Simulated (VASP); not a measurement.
Write the native input for VASP 6.6.1 that does the following.

```
Task                   : relaxation of shape and atoms at fixed volume
Functional             : PBE
Potentials or basis    : VASP PAW PBE potentials, release 64 (W_sv, Si)
Cutoff                 : 600 eV
k mesh                 : 14 × 14 × 14
Occupations            : fermi-dirac, width 0.1 eV
Spin                   : no spin polarisation
Dipole correction      : no
Further INCAR settings : ALGO = Normal; EDIFF = 1e-07; IBRION = 2; EDIFFG = -0.005; NSW = 50; ISIF = 4
```

The structure of Si2W (MoSi2 type) lies in POSCAR:

```
Si2W
1.0
   -1.5469917189      1.5469917189      3.7707594155
    1.5469917189     -1.5469917189      3.7707594155
    1.5469917189      1.5469917189     -3.7707594155
W Si
1 2
Direct
    0.0000000000      0.0000000000      0.0000000000
    0.3345059879      0.3345059879      0.0000000000
   -0.3345059879     -0.3345059879      0.0000000000
```

One way to write it, as run:

INCAR

```
PREC     = Accurate       # precision mode
ENCUT    = 600            # plane-wave cutoff, eV
EDIFF    = 1E-7           # SCF threshold, eV
ISMEAR   = -1             # smearing method
SIGMA    = 0.1            # smearing width, eV
LREAL    = False          # projectors in reciprocal space
LASPH    = True           # aspherical terms in the spheres
NELM     = 60             # most SCF steps
ALGO     = Normal         # electronic algorithm
ISIF     = 4              # what is computed and relaxed
LWAVE    = False          # write WAVECAR
LCHARG   = False          # write CHGCAR
GGA      = PE             # functional
IBRION   = 2              # ionic algorithm
NSW      = 50             # ionic steps
EDIFFG   = -0.005         # ionic threshold
```

KPOINTS

```
regular mesh
0
Gamma
  14 14 14
```

Potentials or basis: VASP PAW PBE potentials, release 64 (W_sv, Si).

Run with:

```sh
$ cat potpaw_PBE.64/W_sv/POTCAR potpaw_PBE.64/Si/POTCAR > POTCAR
$ mpirun -np 1 vasp_std > vasp.out
```

It gave:

The energy gained by relaxing is 3.0 meV/atom. The ionic steps are 5, the pressure after relaxing is 36.9 GPa and the band gap on the k mesh is zero (bands 11 and 12 overlap by 1.60 eV).

Caveat: spin-orbit coupling is left out, which moves the levels of the heavy elements.

Run time: 7 min on 1 thread of Intel(R) Xeon(R) Platinum 8488C (Sapphire Rapids), on a shared host, peak memory 0.33 GiB.
